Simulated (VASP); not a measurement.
Wanted: the native input for a VASP 6.6.1 run.

| Quantity | Value |
| --- | --- |
| Task | single point |
| Functional | PBE |
| Potentials or basis | VASP PAW PBE potentials, release 64 (Ti_sv) |
| Cutoff | 500 eV |
| k mesh | 24 × 24 × 14 |
| Occupations | gaussian, width 0.15 eV |
| Spin | no spin polarisation |
| Dipole correction | no |
| Further INCAR settings | ALGO = Normal; EDIFF = 1e-06; NBANDS = 19 |

The structure of Ti lies in POSCAR:

```
Ti
1.0
    2.9384580613      0.0000000000      0.0000000000
   -1.4692290306      2.5447793290      0.0000000000
    0.0000000000      0.0000000000      4.6506340146
Ti
2
Direct
    0.3333333333      0.6666666667      0.2338731666
    0.6666666667      0.3333333333      0.7661268334
```

This cell differs from its parent crystal: atoms displaced along a vibrational mode.

These files were run (other wordings do the same):

INCAR

```
SYSTEM = Ti
ALGO = Normal
EDIFF = 1E-6
ENCUT = 500
GGA = PE
GGA_COMPAT = .FALSE.
ISIF = 2
ISMEAR = 0
LASPH = .TRUE.
LCHARG = .FALSE.
LREAL = .FALSE.
LWAVE = .FALSE.
NBANDS = 19
NELM = 120
PREC = Accurate
SIGMA = 0.15
```

KPOINTS

```
k-points
0
G
  24 24 14
  0 0 0
```

Potentials or basis: VASP PAW PBE potentials, release 64 (Ti_sv).

Run with:

```sh
$ cat potpaw_PBE.64/Ti_sv/POTCAR > POTCAR
$ mpirun -np 1 vasp_std > vasp.out
```

Results of the run:

| Property | Result |
| --- | --- |
| Pressure | 0.7 GPa |
| Largest force | 0.627 eV/Å |
| Band gap on the k mesh | zero (bands 12 and 13 overlap by 1.07 eV) |

Caveat: the cell differs from its parent crystal (atoms displaced along a vibrational mode).

It took 8.5 min on 1 thread of Oxide Virtual Turin-like Processor, with other jobs on the host, peak memory 0.44 GiB.
